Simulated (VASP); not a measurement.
Here is a VASP 6.6.1 calculation.

File INCAR:

```
SYSTEM = Cs2RbS2
ALGO = Normal
EDIFF = 1E-6
ENCUT = 500
GGA = PE
GGA_COMPAT = .FALSE.
ISIF = 2
ISMEAR = 1
LASPH = .TRUE.
LCHARG = .TRUE.
LELF = .TRUE.
LREAL = .FALSE.
LVHAR = .TRUE.
LWAVE = .FALSE.
NBANDS = 28
NELM = 120
PREC = Accurate
SIGMA = 0.06
```

Contents of KPOINTS:

```
k-points
0
G
  6 6 6
  0 0 0
```

POSCAR

```
Cs2RbS2
1.0
    0.0000000000     -0.0000002483      3.8189790000
    5.1776540000     -3.8452081241      1.9094892500
    5.1776540000      3.8452081241     -1.9094892500
S Rb Cs
2 1 2
Direct
    0.8033048527      0.6966951473      0.3033048527
    0.1966951473      0.3033048527      0.6966951473
    0.0000000000      0.0000000000      0.0000000000
    0.5000000000      0.7069163603      0.7069163603
    0.5000000000      0.2930836397      0.2930836397
```

Potentials or basis: VASP PAW PBE potentials, release 64 (S, Rb_sv, Cs_sv).

Launch:

```bash
$ cat potpaw_PBE.64/S/POTCAR potpaw_PBE.64/Rb_sv/POTCAR potpaw_PBE.64/Cs_sv/POTCAR > POTCAR
$ mpirun -np 1 vasp_std > vasp.out
```

(1) What does it give for the largest force?

(2) Predict the pressure.

Results:

(1) 0.013 eV/Å.

(2) 6.8 GPa.

Caveat: the stress differs along the axes, from 5 to 11 GPa.

Time and hardware: the PBE single point behind this (5 atoms in its input) needed 3.6 min of wall time on one MPI rank of Intel Xeon 8481C. The host was shared with other jobs, which can slow a run.
